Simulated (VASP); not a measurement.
# W (Im-3m) in VASP: relaxation of cell and atoms with revPBE+D3(BJ)

Aim: the relaxation of cell and atoms of W with revPBE+D3(BJ).

All numbers are computed with VASP 6.6.1; they aren't measurements. Logs are shortened: lines on timing, memory, paths and dates and some standing lists are left out, and cuts for length are marked.

### Step 1. The cell of the first run

The structure is cubic, space group Im-3m (No. 229). Conventional cell: a = 3.150 Å, b = 3.150 Å, c = 3.150 Å, α = 90.00°, β = 90.00°, γ = 90.00°. W (site symmetry m-3m) has 14 W at 2.73 to 3.15 Å within 3.6 Å.

### Step 2. Relaxation of cell and atoms, revPBE+D3(BJ)

INCAR

```
PREC = Accurate
ENCUT = 500
EDIFF = 1E-7
ISMEAR = 0
SIGMA = 0.1
LREAL = False
LASPH = True
NELM = 120
ALGO = Normal
ISIF = 3
LWAVE = False
LCHARG = False
GGA = RE
IVDW = 12
IBRION = 2
NSW = 100
EDIFFG = -0.002
GGA_COMPAT = False
NELMIN = 4
```

KPOINTS

```
Automatic mesh
0
Gamma
  18 18 18
```

POSCAR

```
W
1.0
   -1.5750000000      1.5750000000      1.5750000000
    1.5750000000     -1.5750000000      1.5750000000
    1.5750000000      1.5750000000     -1.5750000000
W
1
Direct
    0.0000000000      0.0000000000      0.0000000000
```

Potentials or basis: VASP PAW PBE potentials, release 64 (W_sv).

The run is started by

```sh
> cat potpaw_PBE.64/W_sv/POTCAR > POTCAR
> mpirun -np 1 vasp_std > vasp.out
```

OUTCAR:

```text
PREC = Accurate
   ENCUT = 500
   EDIFF = 1E-7
   ISMEAR = 0
   LREAL = False
   LASPH = True
   NELM = 120
   ISIF = 3
   GGA = RE
   IVDW = 12
   IBRION = 2
   NSW = 100
   EDIFFG = -0.002
   NELMIN = 4
 IVDW          = 12

 ion  position               nearest neighbor table
   1  0.000  0.000  0.000-

  LATTYP: Found a body centered cubic cell.
 ALAT       =     3.1500000000

  Lattice vectors:

 A1 = (  -1.5750000000,   1.5750000000,   1.5750000000)
 A2 = (   1.5750000000,  -1.5750000000,   1.5750000000)
 A3 = (   1.5750000000,   1.5750000000,  -1.5750000000)

Analysis of symmetry for initial positions (statically):
=====================================================================
 Subroutine PRICEL returns:
 Original cell was already a primitive cell.

 Routine SETGRP: Setting up the symmetry group for a
 body centered cubic supercell.

 Subroutine GETGRP returns: Found 48 space group operations
 (whereof 48 operations were pure point group operations)
 out of a pool of 48 trial point group operations.

The static configuration has the point symmetry O_h .

Analysis of symmetry for dynamics (positions and initial velocities):
=====================================================================
 Subroutine PRICEL returns:
 Original cell was already a primitive cell.

 Routine SETGRP: Setting up the symmetry group for a
 body centered cubic supercell.

 Subroutine GETGRP returns: Found 48 space group operations
 (whereof 48 operations were pure point group operations)
 out of a pool of 48 trial point group operations.

The dynamic configuration has the point symmetry O_h .

 Subroutine INISYM returns: Found 48 space group operations
 (whereof 48 operations are pure point group operations),
 and found     1 'primitive' translations

----------------------------------------------------------------------------------------

                                     Primitive cell

  volume of cell :      15.6279

  direct lattice vectors                    reciprocal lattice vectors
    -1.575000000  1.575000000  1.575000000     0.000000000  0.317460317  0.317460317
     1.575000000 -1.575000000  1.575000000     0.317460317  0.000000000  0.317460317
     1.575000000  1.575000000 -1.575000000     0.317460317  0.317460317  0.000000000

  length of vectors
     2.727980022  2.727980022  2.727980022     0.448956686  0.448956686  0.448956686

  position of ions in fractional coordinates (direct lattice)
     0.000000000  0.000000000  0.000000000

  ion indices of the primitive-cell ions
   primitive index   ion index
[... 66 lines left out ...]
   ICHARG =      2    charge: 1-file 2-atom 10-const
   ISPIN  =      1    spin polarized calculation?
   LNONCOLLINEAR =      F non collinear calculations
   LSORBIT =      F    spin-orbit coupling
   LASPH  =      T    aspherical Exc in radial PAW
   ENCUT  =  500.0 eV  36.75 Ry    6.06 a.u.   4.97  4.97  4.97*2*pi/ulx,y,z
   NELM   =    120;   NELMIN=  4; NELMDL= -5     # of ELM steps
   EDIFF  = 0.1E-06   stopping-criterion for ELM
   LREAL  =      F    real-space projection
   EDIFFG = -.2E-02   stopping-criterion for IOM
   NSW    =    100    number of steps for IOM
   IBRION =      2    ionic relax: 0-MD 1-quasi-New 2-CG
   NFREE  =      1    steps in history (QN), initial steepest desc. (CG)
   ISIF   =      3    stress and relaxation
   ISYM   =      2    0-nonsym 1-usesym 2-fastsym
   POTIM  = 0.5000    time-step for ionic-motion
   TEBEG  =    0.0;   TEEND  =   0.0 temperature during run
   PSTRESS=    0.0 pullay stress
   NELECT =      14.0000    total number of electrons
   NUPDOWN=      -1.0000    fix difference up-down
   EMIN   =  10.00;   EMAX   =-10.00  energy-range for DOS
   EFERMI =   0.00;   METHOD = LEGACY
   ISMEAR =     0;   SIGMA  =   0.10  broadening in eV -4-tet -1-fermi 0-gaus
   EFERMI_NEDOS =   21; number of points for ismear=-14 and -15
   IALGO  =     38    algorithm
   IMIX   =      4    mixing-type and parameters
     AMIX     =   0.40;   BMIX     =  1.00
     AMIX_MAG =   1.60;   BMIX_MAG =  1.00
  volume/ion in A,a.u.               =      15.63       105.46
  Fermi-wavevector in a.u.,A,eV,Ry     =   1.578157  2.982285 33.886404  2.490580
  Thomas-Fermi vector in A             =   2.678731
   LORBIT       =      0    0 simple, 1 ext, 2 COOP (PROOUT), +10 PAW based schemes
   GGA     = RE    functional components
   LHFCALC =     F    Hartree Fock is set to
   AEXX    =    0.0000 exact exchange contribution
   IVDW    =    12    specifies the selected vdW correction
   LEPSILON=     F    determine dielectric tensor
   LRPA    =     F    only Hartree local field effects (RPA)
 conjugate gradient relaxation of ions
 non-spin polarized calculation
 Gauss-broadening in eV      SIGMA  =   0.10
  energy-cutoff  :      500.00
  volume of cell :       15.63
 maximum number of plane-waves:       410
   NGX =  9   NGY =  9   NGZ =  9

--------------------------------------- Ionic step        1  -------------------------------------------

 number of electron      14.0000005 magnetization

 Free energy of the ion-electron system (eV)
  ---------------------------------------------------
  ext. energy  EPLUGINS =         0.00000000
  ---------------------------------------------------
  free energy    TOTEN  =       -12.48177299 eV

  energy without entropy =      -12.47836043  energy(sigma->0) =      -12.48006671

------------------------ aborting loop because EDIFF is reached ----------------------------------------

 Edisp (eV)   -1.26851

 E8    (eV) :    -0.9505
[... 69 lines left out ...]
--------------------------------------- Ionic step        3  -------------------------------------------

 number of electron      14.0000005 magnetization

 Free energy of the ion-electron system (eV)
  ---------------------------------------------------
  ext. energy  EPLUGINS =         0.00000000
  ---------------------------------------------------
  free energy    TOTEN  =       -12.48331878 eV

  energy without entropy =      -12.47990074  energy(sigma->0) =      -12.48160976

 E-fermi :  11.6920     XC(G=0): -13.6774

 val. band max:       11.6880291113   @ k =  -0.2778   0.3333   0.2222
 cond. band min:      11.7063398028   @ k =   0.5000   0.5000   0.2222
 fundamental gap:      0.0183106915
 Fermi energy:        11.6919708012

 k-point     1 :       0.0000    0.0000    0.0000
  band No.  band energies     occupation
      1     -62.4877      2.00000
      2     -26.0280      2.00000
      3     -26.0280      2.00000
      4     -26.0280      2.00000
      5       1.9836      2.00000
      6      10.4499      2.00000
      7      10.4499      2.00000
      8      10.4499      2.00000
      9      14.0033      0.00000
     10      14.0033      0.00000
     11      26.2176      0.00000
[... 309 lines left out ...]
 k-point    24 :       0.3889    0.1111   -0.0000
  band No.  band energies     occupation
      1     -62.3457      2.00000
      2     -27.2869      2.00000
      3     -26.4999      2.00000
      4     -26.0954      2.00000
      5       5.7831      2.00000
      6       8.2226      2.00000
      7      11.1120      2.00000
      8      13.7729      0.00000
      9      15.1335      0.00000
     10      18.2397      0.00000
     11      22.8179      0.00000

 [... further k-points ...]

------------------------ aborting loop because EDIFF is reached ----------------------------------------

 Edisp (eV)   -1.26699

 E8    (eV) :    -0.9494
[... 24 lines left out ...]
  FREE ENERGIE OF THE ION-ELECTRON SYSTEM (eV)
  ---------------------------------------------------
  free  energy   TOTEN  =       -13.7503049620 eV

  energy  without entropy=      -13.7468869206  energy(sigma->0) =      -13.74859594

 reached required accuracy - stopping structural energy minimisation
```

CONTCAR:

```text
W
   1.00000000000000
    -1.5756141163292012    1.5756141163292012    1.5756141163292012
     1.5756141163292012   -1.5756141163292012    1.5756141163292012
     1.5756141163292012    1.5756141163292012   -1.5756141163292012
  W
     1
Direct
     0.0000000000000000    0.0000000000000000    0.0000000000000000

  0.00000000E+00  0.00000000E+00  0.00000000E+00
```

Wall time 68 s (1 thread of Intel Xeon 8481C, shared host); peak memory 0.17 GiB.

What came out:

```
Free energy                           : -13.7503 eV
Relaxed volume                        : 15.65 Å³/atom
Relaxed cell                          : a = 2.729 Å, b = 2.729 Å, c = 2.729 Å, α = 109.47°, β = 109.47°, γ = 109.47°
Space group after relaxing (to 0.1 Å) : Im-3m (No. 229)
Energy gained by relaxing             : 0.0 meV/atom
Ionic steps                           : 3
Pressure after relaxing               : 0.0 GPa
Band gap on the k mesh                : zero (bands 7 and 8 overlap by 6.51 eV)
Dispersion energy per atom            : -1.267 eV
```

Final structure:
```yaml
crystal:
  lattice:
    - [-1.57561, 1.57561, 1.57561]
    - [1.57561, -1.57561, 1.57561]
    - [1.57561, 1.57561, -1.57561]
  atoms:
    - { symbol: W, position: [0.00000, 0.00000, 0.00000] }
```

Caveat: the dispersion term is far too large for a dense solid, which distorts pressure and volume; the PAW data sets were made with another functional, which shifts forces and pressure a little; spin-orbit coupling is left out, which moves the levels of the heavy elements.
